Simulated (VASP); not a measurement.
Here is a VASP 6.6.1 calculation.

File POSCAR:

```
Na
1.0
   -2.1118449397      2.1118449397      2.1118449397
    2.1118449397     -2.1118449397      2.1118449397
    2.1118449397      2.1118449397     -2.1118449397
Na
1
Direct
    0.0000000000      0.0000000000      0.0000000000
```

Contents of INCAR.step1:

```
SYSTEM = Na
PREC = Accurate ; ENCUT = 550
ISMEAR = -1 ; SIGMA = 0.1
LREAL = .False. ; LASPH = .True.
NELM = 120 ; GGA = PE
ALGO = Normal ; EDIFF = 1E-5
LWAVE = .True. ; LCHARG = .False.
GGA_COMPAT = .False. ; IBRION = 2
ISIF = 3 ; EDIFFG = -0.005
NELMIN = 4 ; NSW = 100
```

INCAR.step2

```
SYSTEM = Na
PREC = Accurate ; ENCUT = 550
EDIFF = 1E-7 ; ISMEAR = -1
SIGMA = 0.1 ; LREAL = .False.
LASPH = .True. ; NELM = 120
ALGO = Normal ; ISIF = 3
LWAVE = .False. ; LCHARG = .False.
METAGGA = R2SCAN ; LMIXTAU = .True.
IBRION = 2 ; NSW = 100
EDIFFG = -0.002 ; PSTRESS = 20.0
ISTART = 1 ; GGA_COMPAT = .False.
NELMIN = 4
```

File KPOINTS:

```
regular mesh
0
Gamma
  18 18 18
  0 0 0
```

Potentials or basis: VASP PAW PBE potentials, release 64 (Na_pv).

Run with:

```sh
$ cat potpaw_PBE.64/Na_pv/POTCAR > POTCAR
$ cp INCAR.step1 INCAR
$ mpirun -np 1 vasp_std > vasp.out
$ cp INCAR.step2 INCAR
$ mpirun -np 1 vasp_std > vasp.out
```

Estimate the relaxed cell.

a = 3.443 Å, b = 3.443 Å, c = 3.443 Å, α = 109.47°, β = 109.47°, γ = 109.47°.

What does it give for the band gap on the k mesh?

Zero (an odd number of electrons rules out a gap without spin polarisation).

Predict the space group after relaxing (to 0.1 Å).

Im-3m (No. 229).

What does it give for the relaxed volume?

31.43 Å³/atom.

Step by step:
```csv
step,energy change (eV),largest force (eV/Å),pressure (GPa),volume (Å³)
1,0.0000,0.0000,0.09,37.67
2,0.0045,0.0000,0.53,35.28
3,0.0250,0.0000,1.69,31.88
4,0.0343,0.0000,2.18,31.10
5,0.0306,0.0000,2.02,31.39
6,0.0292,0.0000,1.95,31.50
7,0.0292,0.0000,1.95,31.50
8,0.0293,0.0000,1.95,31.50
9,0.0293,0.0000,1.95,31.50
10,0.0293,0.0000,1.95,31.50
11,0.0293,0.0000,1.95,31.50
12,0.0293,0.0000,1.95,31.50
13,0.0293,0.0000,1.95,31.50
14,0.0293,0.0000,1.96,31.49
15,0.0294,0.0000,1.96,31.49
16,0.0295,0.0000,1.97,31.48
17,0.0298,0.0000,1.98,31.46
18,0.0303,0.0000,2.01,31.42
19,0.0301,0.0000,2.00,31.43
```

Caveat: the cell is relaxed towards a set pressure, so the run minimises the enthalpy, not the energy; the volume moved by over 15 % at a fixed basis, so the end points are rough; the PAW data sets were made with another functional, which shifts forces and pressure a little.

Run time: the r2SCAN cell relaxation behind this took 48 min on one MPI rank of virtual AMD Turin. The host was shared with other jobs, which can slow a run.
